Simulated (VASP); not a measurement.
Wanted: the native input for a VASP 6.6.1 run.

```
Task                   : relaxation of shape and atoms at fixed volume
Functional             : PBEsol
Potentials or basis    : VASP PAW PBE potentials, release 64 (Mo_sv, N)
Cutoff                 : 600 eV
k mesh                 : 18 × 18 × 18
Occupations            : gaussian, width 0.1 eV
Spin                   : no spin polarisation
Dipole correction      : no
Further INCAR settings : ALGO = Normal; EDIFF = 1e-07; IBRION = 2; EDIFFG = -0.01; NSW = 50; ISIF = 4
```

The structure of MoN2 lies in POSCAR:

```
MoN2
1.0
    1.5121925341      0.8730647655      3.7010955344
   -1.5121925341      0.8730647655      3.7010955344
    0.0000000000     -1.7461295344      3.7010955336
Mo N
1 2
Direct
    1.0080236188      0.0080236188      0.0080236188
    0.2352656258      0.2352656258      0.2352656258
    0.4167107554      0.4167107554      0.4167107554
```

The input as run:

INCAR

```
  PREC = Accurate
  ENCUT = 600
  EDIFF = 1E-7
  ISMEAR = 0
  SIGMA = 0.1
  LREAL = False
  LASPH = True
  NELM = 120
  ALGO = Normal
  ISIF = 4
  LWAVE = False
  LCHARG = False
  GGA = PS
  IBRION = 2
  NSW = 50
  EDIFFG = -0.01
  GGA_COMPAT = False
  NELMIN = 4
```

KPOINTS

```
regular mesh
0
Gamma
  18 18 18
```

Potentials or basis: VASP PAW PBE potentials, release 64 (Mo_sv, N).

Run with:

```console
$ cat potpaw_PBE.64/Mo_sv/POTCAR potpaw_PBE.64/N/POTCAR > POTCAR
$ mpirun -np 1 vasp_std > vasp.out
```

Results of the run:

```
Energy gained by relaxing : 4.7 meV/atom
Ionic steps               : 6
Pressure after relaxing   : 11.2 GPa
Band gap on the k mesh    : zero (bands 12 and 13 overlap by 3.16 eV)
```

Caveat: the PAW data sets were made with another functional, which shifts forces and pressure a little.

It took 50 min on 1 thread of Intel Xeon 8259CL, with other jobs on the host, peak memory 0.49 GiB.
